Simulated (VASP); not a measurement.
Set up this calculation in VASP 6.6.1, as the native input.

```
Task                   : single point
Functional             : PBE
Potentials or basis    : VASP PAW PBE potentials, release 64 (Ba_sv, Al, O)
Cutoff                 : 600 eV
k mesh                 : 6 × 6 × 2
Occupations            : gaussian, width 0.1 eV
Spin                   : collinear spin, ferromagnetic start
Starting moments       : [0.0, 0.0, 0.0, 1.0] μB
Dipole correction      : no
Further INCAR settings : ALGO = Normal; EDIFF = 1e-06; NBANDS = 26
```

The structure of Ba2AlO lies in POSCAR:

```
Ba2AlO
1.0
    3.4496755714      0.0000000000      0.0000000000
    0.0000000000      3.4496755714      0.0000000000
    0.0000000000      0.0000000000      8.6598532567
Ba Al O
2 1 1
Direct
    0.0000000000      0.0000000000      0.6870661007
    0.0000000000      0.0000000000      0.3129338993
    0.5000000000      0.5000000000      0.0000000000
    0.5000000000      0.5000000000      0.5000000000
```

The input as run:

INCAR

```
SYSTEM = Ba2AlO
PREC = Accurate
ENCUT = 600
EDIFF = 1E-6
ISMEAR = 0
SIGMA = 0.1
LREAL = .False.
LASPH = .True.
NELM = 200
ALGO = Normal
ISIF = 2
LWAVE = .False.
LCHARG = .True.
ISPIN = 2
MAGMOM = 0 0 0 1
LORBIT = 11
GGA = PE
LELF = .True.
LVHAR = .True.
NBANDS = 26
GGA_COMPAT = .False.
```

KPOINTS

```
Automatic mesh
0
Gamma
  6 6 2
  0 0 0
```

Potentials or basis: VASP PAW PBE potentials, release 64 (Ba_sv, Al, O).

Command:

```sh
$ cat potpaw_PBE.64/Ba_sv/POTCAR potpaw_PBE.64/Al/POTCAR potpaw_PBE.64/O/POTCAR > POTCAR
$ mpirun -np 1 vasp_std > vasp.out
```

It gave:

* Pressure: 1.3 GPa
* Largest force: 0.132 eV/Å
* Net moment: 0.00 μB per cell
* Valence electrons inside the program's atomic spheres: Ba 8.01; Al 0.75; O 4.89

Caveat: the k points lie up to 0.36 Å⁻¹ apart.

Wall time 2.1 min on 1 thread of Intel Xeon 6975P-C, on a shared host, peak memory 0.32 GiB.
